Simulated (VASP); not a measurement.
A run of VASP 6.6.1:

The input POSCAR:

```
GaN
1.0
    0.0000000000      2.1085153689      2.1085153689
    2.1085153689      0.0000000000      2.1085153689
    2.1085153689      2.1085153689      0.0000000000
Ga N
1 1
Direct
    0.5000000000      0.5000000000      0.5000000000
    0.0000000000      0.0000000000      0.0000000000
```

The input INCAR.step1:

```
ALGO = Normal
EDIFF = 1E-5
ENCUT = 660
GGA = PE
GGA_COMPAT = False
ISMEAR = 0
LASPH = True
LCHARG = False
LREAL = False
LWAVE = True
NBANDS = 16
NELM = 120
PREC = Accurate
SIGMA = 0.01
```

Contents of INCAR.step2:

```
ALGO = Normal
EDIFF = 1E-6
ENCUT = 660
GGA_COMPAT = False
ISIF = 2
ISMEAR = 0
ISTART = 1
LASPH = True
LCHARG = False
LMIXTAU = True
LREAL = False
LWAVE = False
METAGGA = R2SCAN
NBANDS = 16
NELM = 120
PREC = Accurate
SIGMA = 0.01
```

The input KPOINTS:

```
k-points
0
Gamma
  6 6 6
```

Potentials or basis: VASP PAW PBE potentials, release 64 (Ga_d, N).

Run with:

```console
$ cat potpaw_PBE.64/Ga_d/POTCAR potpaw_PBE.64/N/POTCAR > POTCAR
$ cp INCAR.step1 INCAR
$ mpirun -np 1 vasp_std > vasp.out
$ cp INCAR.step2 INCAR
$ mpirun -np 1 vasp_std > vasp.out
```

Hardware: 1 thread of Intel(R) Xeon(R) 6975P-C (Granite Rapids), on a shared host.

Task: How long does it take, and how much memory?

Result: Wall time 21 s on 1 thread of Intel(R) Xeon(R) 6975P-C (Granite Rapids) (shared host), peak memory 0.16 GiB. Counts: k points 16.
